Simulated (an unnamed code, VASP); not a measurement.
**In3P: VASP beside the unnamed code**

File INCAR:

```
PREC = Accurate
ENCUT = 600
EDIFF = 1E-7
ISMEAR = 0
SIGMA = 0.1
LREAL = False
LASPH = True
NELM = 80
ALGO = Normal
ISIF = 3
LWAVE = False
LCHARG = False
GGA = PE
IBRION = 2
NSW = 90
EDIFFG = -0.04
```

The input KPOINTS:

```
Automatic mesh
0
Gamma
  6 6 6
```

POSCAR

```
In3P
1.0
    3.0453995800      1.7582622700      3.2782798600
   -3.0453995800      1.7582622700      3.2782798600
    0.0000000000     -3.5165245300      3.2782798600
In P
3 1
Direct
    0.0000000000      0.0000000000      0.5000000000
    0.5000000000      0.0000000000      0.0000000000
    0.0000000000      0.5000000000      0.0000000000
    0.0000000000      0.0000000000      0.0000000000
```

Input for the unnamed code:

```yaml
crystal:
  lattice:
    - [3.04539958, 1.75826227, 3.27827986]
    - [-3.04539958, 1.75826227, 3.27827986]
    - [0.0, -3.51652453, 3.27827986]
  atoms:
    - { symbol: In, position: [0.0, 0.0, 0.5] }
    - { symbol: In, position: [0.5, 0.0, 0.0] }
    - { symbol: In, position: [0.0, 0.5, 0.0] }
    - { symbol: P, position: [0.0, 0.0, 0.0] }
basis:
  ecutwfc: 420
kpoints:
  mp_grid: { grid: [6, 6, 6] }
hamiltonian:
  xc: pbe
scf:
  occupations: { method: gaussian, width: 0.1 }
  lower_state_search: "off"
output:
  forces: true
  stress: true
  eigenvalues: true
relax:
  adjacent_minimum: "off"
  f_tol: 0.04
  max_steps: 70
  cell: { stress_tol: 0.4 }
```

Alike in both runs: task relaxation of cell and atoms; functional PBE; k mesh 6 × 6 × 6; occupations gaussian, width 0.1 eV; no spin polarisation.

|  | VASP | unnamed code |
| --- | --- | --- |
| version | VASP 6.6.1 | unnamed code |
| potentials or method | VASP PAW PBE potentials, release 64 (In_d, P), cutoff 600 eV | scalar-relativistic, plane waves, PAW |
| valence electrons in the cell | 44 | 44 |

|  | VASP | unnamed code | unnamed code less VASP |
| --- | --- | --- | --- |
| gap on the k mesh at the Fermi level, each at its own relaxed structure (eV) | none | none | - |
| relaxed volume (Å³/atom) | 35.47 | 35.60 | +0.126 |
| relaxed length of the cell vector where the two differ most in proportion (Å) | 5.636 | 5.652 | +0.0161 |

A gap of «none» marks a metal or a gap that the smearing closes.

Noted on VASP's run: the volume moved by over 15 %.

Run times:

- unnamed code: 46 s of wall time on 1 thread of an Intel Xeon Platinum 8488C (Sapphire Rapids), started by `dft run input.yaml --threads 1 --pin off --max-ram 2560MiB --backend cpu --events-out ev --progress --plain --runs-dir out`.

Each time is that of a single run on a shared host, so it is rough. The unnamed code's time covers its whole relaxation, of 11 steps. The unnamed code was a development build. These times show the scale of the cost.
